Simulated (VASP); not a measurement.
Wanted: the native input for a VASP 6.6.1 run.

- Task: single point
- Functional: PBE
- Potentials or basis: VASP PAW PBE potentials, release 64 (Al, Ga_d)
- Cutoff: 500 eV
- k mesh: 4 × 4 × 4
- Occupations: gaussian, width 0.2 eV
- Spin: no spin polarisation
- Dipole correction: no
- Further INCAR settings: ALGO = Normal; EDIFF = 1e-06; NBANDS = 23

The structure of Al5Ga lies in POSCAR:

```
Al5Ga
1.0
    2.0716925442     -5.9392535511      0.0000000000
    2.0716925442      5.9392535511      0.0000000000
    0.0000000000      0.0000000000      4.0747741635
Al Ga
5 1
Direct
    0.6679431778      0.3320568222      0.0000000000
    0.3320568222      0.6679431778      0.0000000000
    0.8326717881      0.1673282119      0.5000000000
    0.1673282119      0.8326717881      0.5000000000
    0.5000000000      0.5000000000      0.5000000000
    0.0000000000      0.0000000000      0.0000000000
```

The input as run:

INCAR

```
ALGO = Normal ; EDIFF = 1E-6
ENCUT = 500 ; GGA = PE
GGA_COMPAT = False ; ISIF = 2
ISMEAR = 0 ; LASPH = True
LCHARG = False ; LREAL = False
LWAVE = False ; NBANDS = 23
NELM = 120 ; PREC = Accurate
SIGMA = 0.2
```

KPOINTS

```
k-points
0
Gamma
  4 4 4
```

Potentials or basis: VASP PAW PBE potentials, release 64 (Al, Ga_d).

Launch:

```bash
$ cat potpaw_PBE.64/Al/POTCAR potpaw_PBE.64/Ga_d/POTCAR > POTCAR
$ mpirun -np 1 vasp_std > vasp.out
```

Results of the run:

The pressure is 0.0 GPa and the largest force is 0.015 eV/Å. The band gap on the k mesh is zero (bands 14 and 15 overlap by 3.69 eV).

Caveat: the k points lie up to 0.40 Å⁻¹ apart, too coarse for converged energies and pressures of a metal.

It took 38 s on 1 thread of Intel Xeon 8481C, with other jobs on the host, peak memory 0.26 GiB.
